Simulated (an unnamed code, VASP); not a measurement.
Two plane-wave programs on Nb2SiB2

```
Nb Si B
1.0
     3.36571    0.00000    0.00000
    -1.68286    2.91479    0.00000
     0.00000    0.00000    5.94295
Nb Si B
2 1 2
Direct
  0.33333 0.66667 0.21076
  0.66667 0.33333 0.78924
  0.00000 0.00000 0.50000
  0.33333 0.66667 0.87513
  0.66667 0.33333 0.12487
```

Change from the starting cell: species swapped into the Ce2SeO2 type (P-3m1, No. 164).

Alike in both runs: task relaxation of cell and atoms; functional PBE; k mesh 6 × 6 × 4; occupations gaussian, width 0.1 eV; no spin polarisation.

|  | VASP | unnamed code |
| --- | --- | --- |
| version | VASP 6.6.1 | unnamed code |
| potentials or method | VASP PAW PBE potentials, release 64 (Nb_sv, Si, B) | scalar-relativistic, plane waves, PAW |
| plane-wave cutoff (eV) | 600 | 420 |
| valence electrons in the cell | 36 | 36 |

|  | VASP | unnamed code | unnamed code less VASP |
| --- | --- | --- | --- |
| gap on the k mesh at the Fermi level, each at its own relaxed structure (eV) | none | none | - |
| relaxed volume (Å³/atom) | 12.85 | 13.20 | +0.356 |
| relaxed length of the cell vector where the two differ most in proportion (Å) | 8.265 | 4.627 | -3.6381 |

A gap of «none» marks a metal or a gap that the smearing closes. One of these differences is far larger than is usual between the two programs; its cause wasn't traced.

How long it took:

- unnamed code: 48 s of wall time on 1 thread of an Intel Xeon Platinum 8259CL (Skylake/Cascade Lake), started by `dft run input.yaml --threads 1 --pin off --max-ram 2560MiB --backend cpu --events-out ev --progress --plain --runs-dir out`.

Each time is that of a single run on a shared host, so it is rough. The unnamed code's time covers its whole relaxation, of 14 steps. The unnamed code was a development build.
